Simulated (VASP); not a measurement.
B7As8 (a cell with a defect), 15 atoms in the cell. The cell holds a defect, 15 atoms: a = 6.692 Å, b = 6.692 Å, c = 6.692 Å, α = 60.00°, β = 60.00°, γ = 60.00°. 

| Item | Value |
| --- | --- |
| Program | VASP 6.6.1 |
| Task | single point |
| Functional | LDA |
| Potentials or basis | VASP PAW LDA potentials, release 64 (B, As) |
| Cutoff | 520 eV |
| k mesh | 3 × 3 × 3 |
| Occupations | gaussian, width 0.1 eV |
| Spin | no spin polarisation |
| Dipole correction | no |
| Further INCAR settings | LREAL = Auto; ALGO = Normal; EDIFF = 1e-07; NBANDS = 44 |

Potentials or basis: VASP PAW LDA potentials, release 64 (B, As).

Run with:

```sh
$ cat potpaw_LDA.64/B/POTCAR potpaw_LDA.64/As/POTCAR > POTCAR
$ mpirun -np 1 vasp_std > vasp.out
```

Hardware: 1 thread of Intel(R) Xeon(R) 6975P-C (Granite Rapids) (shared host).

**Question.** Estimate the wall time of this run.

**Answer.** It took 120 s on 1 thread of Intel(R) Xeon(R) 6975P-C (Granite Rapids), on a shared host, peak memory 0.3 GiB. Counts: scf iterations 14, k points 14.
